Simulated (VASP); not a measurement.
Here is a VASP 6.6.1 calculation.

The input INCAR:

```
PREC = Accurate ; ENCUT = 520
EDIFF = 1E-6 ; ISMEAR = 0
SIGMA = 0.2 ; LREAL = False
LASPH = True ; NELM = 100
ALGO = Normal ; ISIF = 2
LWAVE = False ; LCHARG = False
GGA = PE ; NBANDS = 56
```

KPOINTS

```
regular mesh
0
Gamma
  8 8 1
```

The input POSCAR:

```
MgSn6N
1.0
    3.1609081215      0.0004346201      0.0695665681
    0.0008720321      3.0719426009     -0.0003553350
    0.4483818083     -0.0036008705     19.7753175076
Mg Sn N
1 6 1
Direct
    0.0000112114      1.1251516932     -0.0000001266
    0.6951188891      0.6247663123      0.5741770152
    0.3049937202      0.6245869942      0.4258117191
    0.4498605010      0.6252152891      0.1194365298
    0.5500837542      0.6251906187      0.8805679017
    0.2481032154     -0.3749917190      0.7215937287
   -0.2482011593     -0.3750650069      0.2784141122
    0.5000298680      0.6251458183     -0.0000008800
```

Potentials or basis: VASP PAW PBE potentials, release 64 (Mg, Sn_d, N).

Command:

```console
$ cat potpaw_PBE.64/Mg/POTCAR potpaw_PBE.64/Sn_d/POTCAR potpaw_PBE.64/N/POTCAR > POTCAR
$ mpirun -np 1 vasp_std > vasp.out
```

**Question.** What does it give for the largest force?

**Answer.** 0.005 eV/Å.

**Question.** Predict the pressure.

**Answer.** -0.1 GPa.

Forces on the atoms (eV/Å):
```
Mg   0.000  0.000  0.000
Sn   0.001  0.000  0.001
Sn  -0.001  0.000  0.000
Sn  -0.002  0.001  0.004
Sn   0.002 -0.001 -0.004
Sn   0.000  0.000 -0.001
Sn   0.000  0.000  0.000
N    0.000  0.000  0.000
```

Run time: the PBE single point behind this (8 atoms in its input) took 4.4 min of wall time on one MPI rank of AMD EPYC 9R45 (Zen 5). The host was shared with other jobs.
